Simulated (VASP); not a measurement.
Set up this calculation in VASP 6.6.1, as the native input.

- Task: single point
- Functional: PBE
- Potentials or basis: VASP PAW PBE potentials, release 64 (Ta_pv, F)
- Cutoff: 600 eV
- k mesh: 3 × 3 × 3
- Occupations: gaussian, width 0.2 eV
- Spin: no spin polarisation
- Dipole correction: no
- Further INCAR settings: ALGO = Normal; EDIFF = 1e-06; NBANDS = 44

The structure of Ta5F2 lies in POSCAR:

```
Ta5F2
1.0
    5.4901794318      0.0000000000      0.0000000000
    0.0000000000      5.4901794318      0.0000000000
    0.0000000000      0.0000000000      4.4094447530
Ta F
5 2
Direct
    0.2539916713      0.2539916713      0.4640955296
    0.7460083287      0.7460083287      0.4640955296
    0.7460083287      0.2539916713      0.4640955296
    0.2539916713      0.7460083287      0.4640955296
    0.5000000000      0.5000000000      0.9219828637
    0.5000000000      0.0000000000      0.1332528090
    0.0000000000      0.5000000000      0.1332528090
```

The cell was generated, and may not be a known phase.

These files were run (other wordings do the same):

INCAR

```
ALGO     = Normal         # electronic algorithm
EDIFF    = 1E-6           # SCF threshold, eV
ENCUT    = 600            # plane-wave cutoff, eV
GGA      = PE             # functional
GGA_COMPAT= False        
ISIF     = 2              # what is computed and relaxed
ISMEAR   = 0              # smearing method
LASPH    = True           # aspherical terms in the spheres
LCHARG   = False          # write CHGCAR
LREAL    = False          # projectors in reciprocal space
LWAVE    = False          # write WAVECAR
NBANDS   = 44             # bands
NELM     = 120            # most SCF steps
PREC     = Accurate       # precision mode
SIGMA    = 0.2            # smearing width, eV
```

KPOINTS

```
k-points
0
Gamma
  3 3 3
```

Potentials or basis: VASP PAW PBE potentials, release 64 (Ta_pv, F).

The run is started by

```bash
$ cat potpaw_PBE.64/Ta_pv/POTCAR potpaw_PBE.64/F/POTCAR > POTCAR
$ mpirun -np 1 vasp_std > vasp.out
```

It gave:

```json
{
  "Pressure": "0.6 GPa",
  "Largest force": "0.046 eV/Å",
  "Band gap on the k mesh": "zero (an odd number of electrons rules out a gap without spin polarisation)"
}
```

Caveat: the k points lie up to 0.47 Å⁻¹ apart, too coarse for converged energies and pressures of a metal; spin-orbit coupling is left out, which moves the levels of the heavy elements.

It took 48 s on 1 thread of Intel Xeon 8481C, on a shared host, peak memory 0.28 GiB.
